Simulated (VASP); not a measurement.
# As2Pt (Pa-3) in VASP: dielectric tensor with PBE

Aim: the dielectric tensor of As2Pt with PBE.

Program: VASP 6.6.1. These are calculated values, not measurements. Logs are shortened: lines on timing, memory, paths and dates and some standing lists are left out, and cuts for length are marked.

## 1. The cell of the first run

It takes space group Pa-3 (No. 205, cubic). The conventional cell has a = 6.009 Å, b = 6.009 Å, c = 6.009 Å, α = 90.00°, β = 90.00°, γ = 90.00°. As (site symmetry 3) has 1 As at 2.41 Å and 3 Pt at 2.51 Å within 3.2 Å. Within 3.3 Å of Pt (site symmetry -3) lie 6 As at 2.51 Å.

## 2. Dielectric tensor, PBE

The input, INCAR:

```
  ALGO = Normal
  EDIFF = 1E-8
  ENCUT = 400
  GGA = PE
  GGA_COMPAT = False
  ISIF = 2
  ISMEAR = 0
  LASPH = True
  LCHARG = False
  LEPSILON = True
  LREAL = False
  LWAVE = False
  NELM = 120
  PREC = Accurate
  SIGMA = 0.01
```

The input, KPOINTS:

```
k-points
0
Gamma
  4 4 4
```

The input, POSCAR:

```
As2Pt
1.0
    6.0093797585      0.0000000000      0.0000000000
    0.0000000000      6.0093797585      0.0000000000
    0.0000000000      0.0000000000      6.0093797585
As Pt
8 4
Direct
    0.3840512993      0.3840512993      0.3840512993
    0.1159487007      0.6159487007      0.8840512993
    0.8840512993      0.1159487007      0.6159487007
    0.6159487007      0.8840512993      0.1159487007
    0.6159487007      0.6159487007      0.6159487007
    0.8840512993      0.3840512993      0.1159487007
    0.1159487007      0.8840512993      0.3840512993
    0.3840512993      0.1159487007      0.8840512993
    0.0000000000      0.0000000000      0.0000000000
    0.5000000000      0.0000000000      0.5000000000
    0.5000000000      0.5000000000      0.0000000000
    0.0000000000      0.5000000000      0.5000000000
```

Potentials or basis: VASP PAW PBE potentials, release 64 (As, Pt).

The run is started by

```bash
$ cat potpaw_PBE.64/As/POTCAR potpaw_PBE.64/Pt/POTCAR > POTCAR
$ mpirun -np 1 vasp_std > vasp.out
```

OUTCAR:

```text
EDIFF = 1E-8
   ENCUT = 400
   GGA = PE
   ISIF = 2
   ISMEAR = 0
   LASPH = True
   LEPSILON = True
   LREAL = False
   NELM = 120
   PREC = Accurate

 ion  position               nearest neighbor table
   1  0.384  0.384  0.384-   5 2.41  10 2.51  12 2.51  11 2.51
   2  0.116  0.616  0.884-   6 2.41   9 2.51  11 2.51  12 2.51
   3  0.884  0.116  0.616-   7 2.41  10 2.51  12 2.51   9 2.51
   4  0.616  0.884  0.116-   8 2.41   9 2.51  11 2.51  10 2.51
   5  0.616  0.616  0.616-   1 2.41  10 2.51  12 2.51  11 2.51
   6  0.884  0.384  0.116-   2 2.41   9 2.51  11 2.51  12 2.51
   7  0.116  0.884  0.384-   3 2.41  10 2.51  12 2.51   9 2.51
   8  0.384  0.116  0.884-   4 2.41   9 2.51  11 2.51  10 2.51
   9  0.000  0.000  0.000-   2 2.51   4 2.51   6 2.51   8 2.51   7 2.51   3 2.51
  10  0.500  0.000  0.500-   1 2.51   3 2.51   5 2.51   7 2.51   4 2.51   8 2.51
  11  0.500  0.500  0.000-   2 2.51   4 2.51   6 2.51   8 2.51   1 2.51   5 2.51
  12  0.000  0.500  0.500-   1 2.51   3 2.51   5 2.51   7 2.51   6 2.51   2 2.51

  LATTYP: Found a simple cubic cell.
 ALAT       =     6.0093797585

  Lattice vectors:

 A1 = (   6.0093797585,   0.0000000000,   0.0000000000)
 A2 = (   0.0000000000,   6.0093797585,   0.0000000000)
 A3 = (   0.0000000000,   0.0000000000,   6.0093797585)

Analysis of symmetry for initial positions (statically):
=====================================================================
 Subroutine PRICEL returns:
 Original cell was already a primitive cell.

 Routine SETGRP: Setting up the symmetry group for a
 simple cubic supercell.

 Subroutine GETGRP returns: Found 24 space group operations
 (whereof  6 operations were pure point group operations)
 out of a pool of 48 trial point group operations.

The static configuration has the point symmetry S_6 .
 The point group associated with its full space group is T_h .

Analysis of symmetry for dynamics (positions and initial velocities):
=====================================================================
 Subroutine PRICEL returns:
 Original cell was already a primitive cell.

 Routine SETGRP: Setting up the symmetry group for a
 simple cubic supercell.

 Subroutine GETGRP returns: Found 24 space group operations
 (whereof  6 operations were pure point group operations)
 out of a pool of 48 trial point group operations.

The dynamic configuration has the point symmetry S_6 .
 The point group associated with its full space group is T_h .

 Subroutine INISYM returns: Found 24 space group operations
 (whereof  6 operations are pure point group operations),
 and found     1 'primitive' translations

----------------------------------------------------------------------------------------

                                     Primitive cell

  volume of cell :     217.0146

  direct lattice vectors                    reciprocal lattice vectors
     6.009379758  0.000000000  0.000000000     0.166406524  0.000000000  0.000000000
     0.000000000  6.009379758  0.000000000     0.000000000  0.166406524  0.000000000
     0.000000000  0.000000000  6.009379758     0.000000000  0.000000000  0.166406524

  length of vectors
     6.009379758  6.009379758  6.009379758     0.166406524  0.166406524  0.166406524

  position of ions in fractional coordinates (direct lattice)
     0.384051299  0.384051299  0.384051299
     0.115948701  0.615948701  0.884051299
     0.884051299  0.115948701  0.615948701
     0.615948701  0.884051299  0.115948701
     0.615948701  0.615948701  0.615948701
     0.884051299  0.384051299  0.115948701
     0.115948701  0.884051299  0.384051299
     0.384051299  0.115948701  0.884051299
     0.000000000  0.000000000  0.000000000
     0.500000000  0.000000000  0.500000000
     0.500000000  0.500000000  0.000000000
[... 128 lines left out ...]
      4      -4.8974      2.00000
      5      -2.6451      2.00000
      6      -2.6451      2.00000
[... 550 lines left out ...]
     47      10.1776      0.00000
     48      10.1776      0.00000

  FORCE on cell =-STRESS in cart. coord.  units (eV):
  Direction    XX          YY          ZZ          XY          YZ          ZX
  --------------------------------------------------------------------------------------
  -------------------------------------------------------------------------------------
  Total        4.8863156      4.8863156      4.8863156     -0.0000000      0.0000000      0.0000000
  in kB       36.0747349     36.0747349     36.0747349     -0.0000000      0.0000000      0.0000000
  external PRESSURE =      36.0747349 kB  Pullay stress =       0.0000000 kB

 VOLUME and BASIS-vectors are now :
 -----------------------------------------------------------------------------
  energy-cutoff  :      400.00
  volume of cell :      217.01
      direct lattice vectors                 reciprocal lattice vectors
     6.009379758  0.000000000  0.000000000     0.166406524  0.000000000  0.000000000
     0.000000000  6.009379758  0.000000000     0.000000000  0.166406524  0.000000000
     0.000000000  0.000000000  6.009379758     0.000000000  0.000000000  0.166406524

 POSITION                                       TOTAL-FORCE (eV/Angst)
 -----------------------------------------------------------------------------------
      2.30791      2.30791      2.30791        -0.107074     -0.107074     -0.107074
      0.69678      3.70147      5.31260         0.107074      0.107074     -0.107074
      5.31260      0.69678      3.70147        -0.107074      0.107074      0.107074
      3.70147      5.31260      0.69678         0.107074     -0.107074      0.107074
      3.70147      3.70147      3.70147         0.107074      0.107074      0.107074
      5.31260      2.30791      0.69678        -0.107074     -0.107074      0.107074
      0.69678      5.31260      2.30791         0.107074     -0.107074     -0.107074
      2.30791      0.69678      5.31260        -0.107074      0.107074     -0.107074
      0.00000      0.00000      0.00000         0.000000      0.000000     -0.000000
      3.00469      0.00000      3.00469         0.000000      0.000000     -0.000000
      3.00469      3.00469      0.00000         0.000000      0.000000     -0.000000
      0.00000      3.00469      3.00469         0.000000      0.000000     -0.000000
 -----------------------------------------------------------------------------------
    total drift:                                0.000000      0.000000     -0.000000

  FREE ENERGIE OF THE ION-ELECTRON SYSTEM (eV)
  ---------------------------------------------------
  free  energy   TOTEN  =       -67.9559779232 eV

  energy  without entropy=      -67.9559779232  energy(sigma->0) =      -67.95597792

 HEAD OF MICROSCOPIC STATIC DIELECTRIC TENSOR (INDEPENDENT PARTICLE, excluding Hartree and local field effects)
 ------------------------------------------------------
          29.374559    -0.000000    -0.000000
           0.000000    29.374559     0.000000
           0.000000     0.000000    29.374559
 ------------------------------------------------------

 Free energy of the ion-electron system (eV)
  ---------------------------------------------------
  ---------------------------------------------------
  free energy    TOTEN  =       -17.14580403 eV

  energy without entropy =      -17.14580403

------------------------ aborting loop because EDIFF is reached ----------------------------------------

--------------------------------------- Ionic step        2  -------------------------------------------

------------------------ aborting loop because EDIFF is reached ----------------------------------------

--------------------------------------- Ionic step        3  -------------------------------------------

 Free energy of the ion-electron system (eV)
  ---------------------------------------------------
  ---------------------------------------------------
  free energy    TOTEN  =       -17.14580261 eV

  energy without entropy =      -17.14580261

------------------------ aborting loop because EDIFF is reached ----------------------------------------

 PIEZOELECTRIC TENSOR FIELD DIRECTION 3  (e Angst)
 -----------------------------------------------------------------------------
     0.00582  0.00000  0.00000           ( -0.00001  0.00000  0.00000)
     0.00000  0.00258  0.00000           (  0.00000  0.00001  0.00000)
     0.00000  0.00000 -0.01275           (  0.00000  0.00000 -0.00015)

 PIEZOELECTRIC TENSOR FIELD DIRECTION 3  (C/m^2)
 -----------------------------------------------------------------------------
     0.00043  0.00000  0.00000
     0.00000  0.00019  0.00000
     0.00000  0.00000 -0.00094

 MACROSCOPIC STATIC DIELECTRIC TENSOR (including local field effects in DFT)
 ------------------------------------------------------
          28.802300     0.000000    -0.000000
           0.000000    28.802300    -0.000000
          -0.000000    -0.000000    28.802300
 ------------------------------------------------------

 PIEZOELECTRIC TENSOR (including local field effects)  for field in x, y, z        (e  Angst)
          XX          YY          ZZ          XY          YZ          ZX
  --------------------------------------------------------------------------------
  x     0.00000     0.00000     0.00000     0.00000     0.00000     0.00000
  y     0.00000     0.00000     0.00000     0.00000     0.00000     0.00000
  z     0.00000     0.00000     0.00000     0.00000     0.00000     0.00000

 PIEZOELECTRIC TENSOR (including local field effects)  for field in x, y, z        (C/m^2)
          XX          YY          ZZ          XY          YZ          ZX
  --------------------------------------------------------------------------------
  x     0.00000     0.00000     0.00000     0.00000     0.00000     0.00000
  y     0.00000     0.00000     0.00000     0.00000     0.00000     0.00000
  z     0.00000     0.00000     0.00000     0.00000     0.00000     0.00000

 BORN EFFECTIVE CHARGES (including local field effects) (in |e|, cummulative output)
 ---------------------------------------------------------------------------------
 ion    1
    1     2.04103     0.39714     0.14979
    2     0.14979     2.04103     0.39714
    3     0.39714     0.14979     2.04103
 ion    2
    1     2.04103     0.39714    -0.14979
    2     0.14979     2.04103    -0.39714
    3    -0.39714    -0.14979     2.04103
 ion    3
    1     2.04103    -0.39714    -0.14979
    2    -0.14979     2.04103     0.39714
    3    -0.39714     0.14979     2.04103
 ion    4
    1     2.04103    -0.39714     0.14979
    2    -0.14979     2.04103    -0.39714
    3     0.39714    -0.14979     2.04103
 ion    5
[... 16 lines left out ...]
    1    -4.08206    -1.10079    -0.46647
    2    -0.46647    -4.08206    -1.10079
    3    -1.10079    -0.46647    -4.08206
 ion   10
    1    -4.08206    -1.10079     0.46647
    2    -0.46647    -4.08206     1.10079
    3     1.10079     0.46647    -4.08206
 ion   11
    1    -4.08206     1.10079     0.46647
    2     0.46647    -4.08206    -1.10079
    3     1.10079    -0.46647    -4.08206
 ion   12
    1    -4.08206     1.10079    -0.46647
    2     0.46647    -4.08206     1.10079
    3    -1.10079     0.46647    -4.08206
```

It took 10 min on 1 thread of Intel Xeon 6975P-C (Granite Rapids), shared host; peak memory 0.56 GiB.

Results:

* Band gap on the k mesh: 0.44 eV (least direct gap 0.91 eV)
* Electronic dielectric tensor (diagonal): 28.80
* Born charges (mean of the diagonal): As +2.04; Pt -4.08 e

Electronic dielectric tensor:
```
28.80  0.00  0.00
 0.00 28.80  0.00
 0.00  0.00 28.80
```

Born effective charge tensors (e):
atom 1, As
```
2.04 0.40 0.15
0.15 2.04 0.40
0.40 0.15 2.04
```
atom 2, As
```
 2.04  0.40 -0.15
 0.15  2.04 -0.40
-0.40 -0.15  2.04
```
atom 3, As
```
 2.04 -0.40 -0.15
-0.15  2.04  0.40
-0.40  0.15  2.04
```
atom 4, As
```
 2.04 -0.40  0.15
-0.15  2.04 -0.40
 0.40 -0.15  2.04
```
atom 5, As
```
2.04 0.40 0.15
0.15 2.04 0.40
0.40 0.15 2.04
```
atom 6, As
```
 2.04  0.40 -0.15
 0.15  2.04 -0.40
-0.40 -0.15  2.04
```
atom 7, As
```
 2.04 -0.40 -0.15
-0.15  2.04  0.40
-0.40  0.15  2.04
```
atom 8, As
```
 2.04 -0.40  0.15
-0.15  2.04 -0.40
 0.40 -0.15  2.04
```
atom 9, Pt
```
-4.08 -1.10 -0.47
-0.47 -4.08 -1.10
-1.10 -0.47 -4.08
```
atom 10, Pt
```
-4.08 -1.10  0.47
-0.47 -4.08  1.10
 1.10  0.47 -4.08
```
atom 11, Pt
```
-4.08  1.10  0.47
 0.47 -4.08 -1.10
 1.10 -0.47 -4.08
```
atom 12, Pt
```
-4.08  1.10 -0.47
 0.47 -4.08  1.10
-1.10  0.47 -4.08
```

Caveat: the gap is small at this level, which inflates the dielectric constant; spin-orbit coupling is left out, which moves the levels of the heavy elements.
